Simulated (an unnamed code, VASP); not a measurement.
**Two plane-wave programs on Al3BN2**

File INCAR:

```
SYSTEM = Al3BN2
ALGO = Normal
EDIFF = 1E-6
EDIFFG = -0.01
ENCUT = 600
GGA = PE
IBRION = 2
ISIF = 3
ISMEAR = 0
LASPH = .TRUE.
LCHARG = .FALSE.
LREAL = .FALSE.
LWAVE = .FALSE.
NELM = 80
NSW = 100
PREC = Accurate
SIGMA = 0.1
```

Contents of KPOINTS:

```
k-points
0
G
  12 12 14
  0 0 0
```

File POSCAR:

```
Al3BN2
1.0
    5.2833802138      0.0000000000      0.0000000000
   -2.6416901069      4.5755414830      0.0000000000
    0.0000000000      0.0000000000      2.6456013720
Al B N
3 1 2
Direct
    0.5000000000      0.0000000000      0.5000000000
    0.5000000000      0.5000000000      0.5000000000
    0.0000000000      0.5000000000      0.5000000000
    0.0000000000      0.0000000000      0.0000000000
    0.3333333333      0.6666666667      0.0000000000
    0.6666666667      0.3333333333      0.0000000000
```

Input for the unnamed code:

```yaml
crystal:
  lattice:
    - [5.2833802138, 0.0, 0.0]
    - [-2.6416901069, 4.575541483, 0.0]
    - [0.0, 0.0, 2.645601372]
  atoms:
    - { symbol: Al, position: [0.5, 0.0, 0.5] }
    - { symbol: Al, position: [0.5, 0.5, 0.5] }
    - { symbol: Al, position: [0.0, 0.5, 0.5] }
    - { symbol: B, position: [0.0, 0.0, 0.0] }
    - { symbol: "N", position: [0.3333333333, 0.6666666667, 0.0] }
    - { symbol: "N", position: [0.6666666667, 0.3333333333, 0.0] }
basis:
  ecutwfc: 420
kpoints:
  mp_grid: { grid: [12, 12, 14] }
hamiltonian:
  xc: pbe
scf:
  occupations: { method: gaussian, width: 0.1 }
output:
  forces: true
  stress: true
  eigenvalues: true
  write_density: true
  write_potential: true
  elf: true
  volumetric_format: npy
relax:
  adjacent_minimum: "off"
  f_tol: 0.01
  max_steps: 80
  cell: { stress_tol: 0.05 }
```

Change from the starting cell: species swapped into the GdCo3B2 type (P6/mmm, No. 191).

Alike in both runs: task relaxation of cell and atoms; functional PBE; k mesh 12 × 12 × 14; occupations gaussian, width 0.1 eV; no spin polarisation.

|  | VASP | unnamed code |
| --- | --- | --- |
| version | VASP 6.6.1 | unnamed code |
| potentials or method | VASP PAW PBE potentials, release 64 (Al, B, N) | scalar-relativistic, plane waves, PAW |
| plane-wave cutoff (eV) | 600 | 420 |
| valence electrons in the cell | 22 | 22 |

```tsv
	VASP	unnamed code	unnamed code less VASP
gap on the k mesh at the Fermi level, each at its own relaxed structure (eV)	none	none	-
relaxed volume (Å³/atom)	10.61	10.63	+0.018
relaxed length of the cell vector where the two differ most in proportion (Å)	5.292	5.295	+0.0032
```

A gap of «none» marks a metal or a gap that the smearing closes.

Time and hardware:

|  | unnamed code | VASP |
| --- | --- | --- |
| wall time | 96 s | not given |
| run on | 1 thread | 1 core |
| processor | Intel Xeon at 2.7 GHz | AMD EPYC 7R13 |
| launch command | `dft run input.yaml --threads 1 --pin off --max-ram 2560MiB --backend cpu --events-out ev --progress --plain --runs-dir out` | `mpirun -np 1 vasp_std > vasp.out` |

Each run was timed once on a host shared with other jobs, which can slow it. The unnamed code's time covers its whole relaxation, of 7 steps. The unnamed code was a development build. These times show the scale of the cost.
